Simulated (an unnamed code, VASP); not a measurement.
**One calculation of HfSc2, two programs**

```
CELL_PARAMETERS angstrom
-1.78828 1.78828 4.38687
1.78828 -1.78828 4.38687
1.78828 1.78828 -4.38687
ATOMIC_POSITIONS crystal
Hf 0.00000 0.00000 0.00000
Sc 0.66500 0.66500 0.00000
Sc 0.33500 0.33500 0.00000
```

Alike in both runs: task relaxation of cell and atoms; functional PBE; k mesh 6 × 6 × 6; occupations gaussian, width 0.1 eV; no spin polarisation.

```csv
,VASP,unnamed code
version,VASP 6.6.1,unnamed code
potentials or method,"VASP PAW PBE potentials, release 64 (Hf_pv, Sc_sv), cutoff 600 eV","scalar-relativistic, plane waves, PAW"
valence electrons in the cell,32,48
```

VASP gave:

| Item | Value |
| --- | --- |
| gap on the k mesh at the Fermi level, each at its own relaxed structure (eV) | none |
| relaxed volume (Å³/atom) | 23.56 |
| relaxed length of the cell vector where the two differ most in proportion (Å) | 5.710 |

Estimate the unnamed code's values.

gap on the k mesh at the Fermi level, each at its own relaxed structure (eV): none; relaxed volume (Å³/atom): 23.55; relaxed length of the cell vector where the two differ most in proportion (Å): 5.649.

A gap of «none» marks a metal or a gap that the smearing closes. VASP's potentials hold 32 valence electrons a cell and the unnamed code's 48, so a difference there can come from the potentials and not from the codes.

The k mesh is coarse, so the values compare programs but aren't converged. Neither program's run includes spin-orbit coupling. Noted on VASP's run: the volume moved by over 15 %.

Run times:

- unnamed code: 20 s of wall time on 1 thread of an Arm Neoverse V2, started by `dft run input.yaml --threads 1 --pin off --max-ram 2560MiB --backend cpu --events-out ev --progress --plain --runs-dir out`.

Each run was timed once on a shared host, so it is rough. The unnamed code's time covers its whole relaxation, of 6 steps. The unnamed code was a development build. These times show the scale of the cost.
